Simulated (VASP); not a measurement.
Wanted: the native input for a VASP 6.6.1 run.

```yaml
Task: single point
Functional: PBEsol
Potentials_or_basis: VASP PAW PBE potentials, release 64 (Co_sv)
Cutoff: 600 eV
k_mesh: 13 × 13 × 7
Occupations: fermi-dirac, width 0.1 eV
Spin: no spin polarisation
Dipole_correction: no
Second_run: valence_matched
Further_INCAR_settings: ALGO = Normal; EDIFF = 1e-06; NBANDS = 24
```

The structure of Co lies in POSCAR:

```
Co
1.0
    2.4873648700      0.0000000000      0.0000000000
   -1.2436824400      2.1541211700      0.0000000000
    0.0000000000      0.0000000000      4.0632895000
Co
2
Direct
    0.6666666667      0.3333333333      0.2598610000
    0.3333333333      0.6666666667      0.7401390000
```

The input as run:

INCAR

```
PREC = Accurate
ENCUT = 600
EDIFF = 1E-6
ISMEAR = -1
SIGMA = 0.1
LREAL = F
LASPH = T
NELM = 120
ALGO = Normal
ISIF = 2
LWAVE = F
LCHARG = F
GGA = PS
NBANDS = 24
GGA_COMPAT = F
```

KPOINTS

```
regular mesh
0
Gamma
  13 13 7
```

Potentials or basis: VASP PAW PBE potentials, release 64 (Co_sv).

Command:

```console
$ cat potpaw_PBE.64/Co_sv/POTCAR > POTCAR
$ mpirun -np 1 vasp_std > vasp.out
```

It gave:

| Quantity | Value |
| --- | --- |
| Pressure | -23.6 GPa |
| Largest force | 0.521 eV/Å |
| Band gap on the k mesh | zero (band 17 reaches 12.03 eV, above the bottom of band 18 at 10.68 eV) |

Caveat: the PAW data sets were made with another functional, which shifts forces and pressure a little; the run has no spin polarisation.

Run time: 31 s on 1 thread of AMD EPYC 9R45 96-Core Processor (Zen 5), with other jobs on the host, peak memory 0.15 GiB.
